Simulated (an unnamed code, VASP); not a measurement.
Cu in VASP and in the unnamed code

File INCAR:

```
SYSTEM = Cu
ALGO     = Normal         ! electronic algorithm
EDIFF    = 1E-6           ! SCF threshold, eV
ENCUT    = 820            ! plane-wave cutoff, eV
GGA      = CA             ! functional
GGA_COMPAT= .FALSE.      
ISIF     = 2              ! what is computed and relaxed
ISMEAR   = 0              ! smearing method
LASPH    = .TRUE.         ! aspherical terms in the spheres
LCHARG   = .FALSE.        ! write CHGCAR
LREAL    = .FALSE.        ! projectors in reciprocal space
LWAVE    = .FALSE.        ! write WAVECAR
NBANDS   = 16             ! bands
NELM     = 120            ! most SCF steps
PREC     = Accurate       ! precision mode
SIGMA    = 0.15           ! smearing width, eV
```

File KPOINTS:

```
k-points
0
G
  24 24 24
  0 0 0
```

POSCAR

```
Cu
1.0
   -1.3896144936      1.3896144936      1.3866963031
    1.3896144936     -1.3896144936      1.3866963031
    1.3896144936      1.3896144936     -1.3866963031
Cu
1
Direct
    0.0000000000      0.0000000000      0.0000000000
```

Input for the unnamed code:

```yaml
crystal:
  lattice:
    - [-1.3896144936, 1.3896144936, 1.3866963031]
    - [1.3896144936, -1.3896144936, 1.3866963031]
    - [1.3896144936, 1.3896144936, -1.3866963031]
  atoms:
    - { symbol: Cu, position: [0.0, 0.0, 0.0] }
basis:
  ecutwfc: 520.0
kpoints:
  mp_grid: { grid: [24, 24, 24] }
hamiltonian:
  xc: lda
  pseudopotentials: { kind: paw, paw: { folder: soft_1 } }
scf:
  occupations: { method: gaussian, width: 0.15 }
output:
  forces: true
  stress: true
  eigenvalues: true
  write_density: true
  write_potential: true
  elf: true
  volumetric_format: npy
```

Alike in both runs: task single point; functional LDA; k mesh 24 × 24 × 24; occupations gaussian, width 0.15 eV; no spin polarisation.

|  | VASP | unnamed code |
| --- | --- | --- |
| version | VASP 6.6.1 | unnamed code |
| potentials or method | VASP PAW LDA potentials, release 64 (Cu_sv_GW) | scalar-relativistic, plane waves, PAW |
| plane-wave cutoff (eV) | 820 | 520 |
| valence electrons in the cell | 19 | 19 |

The unnamed code gave:

```
gap on the k mesh at the Fermi level (eV) : none
pressure (GPa)                            : 3.8
```

**Question.** What did VASP give for the same quantities?

**Answer.** gap on the k mesh at the Fermi level (eV): none; pressure (GPa): 3.1.

The unnamed code warns that its potentials were made for another functional, while VASP's fit it. LDA's correlation is that of Perdew and Zunger in VASP and of Perdew and Wang (1992) in the unnamed code. A gap of «none» marks a metal or a gap that the smearing closes.

Cost of the runs:

- unnamed code: 5.8 s of wall time on 1 thread of an AMD EPYC 9R45 (Zen 5), started by `dft run input.yaml --threads 1 --pin off --max-ram 2048MiB --backend cpu --events-out ev --progress --plain --runs-dir out`.

Each time is that of a single run on a host shared with other jobs, which can slow it. A time includes anything else that the run computed. The unnamed code was a development build. These times show the scale of the cost.
